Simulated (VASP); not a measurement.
Here is a VASP 6.6.1 calculation.

Contents of INCAR:

```
ALGO = Normal
EDIFF = 1E-6
ENCUT = 600
GGA = PE
GGA_COMPAT = False
ISIF = 2
ISMEAR = 0
LASPH = True
LCHARG = True
LELF = True
LREAL = False
LVHAR = True
LWAVE = False
NBANDS = 11
NELM = 120
PREC = Accurate
SIGMA = 0.01
```

File KPOINTS:

```
k-points
0
Gamma
  4 4 4
```

Contents of POSCAR:

```
MgSe
1.0
   -0.0239500000      2.7432000000      2.7756300000
    2.7058000000      0.0289900000      2.7227000000
    2.7549200000      2.7393800000     -0.0201300000
Mg Se
1 1
Direct
    0.0570760034      0.9894981909      0.9647354345
    0.4749600000      0.5409400000      0.4597600000
```

Potentials or basis: VASP PAW PBE potentials, release 64 (Mg, Se).

Launch:

```bash
$ cat potpaw_PBE.64/Mg/POTCAR potpaw_PBE.64/Se/POTCAR > POTCAR
$ mpirun -np 1 vasp_std > vasp.out
```

Q: Predict the pressure.

A: 3.2 GPa.

Q: What does it give for the largest force?

A: 0.787 eV/Å.

Forces in eV/Å, atoms in the order of the input:
```
Mg   0.245 -0.737 -0.132
Se  -0.245  0.737  0.132
```

Caveat: the k points lie up to 0.50 Å⁻¹ apart.

The PBE single point behind this (2 atoms in its input) took 25 s of wall time on one MPI rank of Intel Xeon 8259CL. The host was shared with other jobs, which can slow a run.
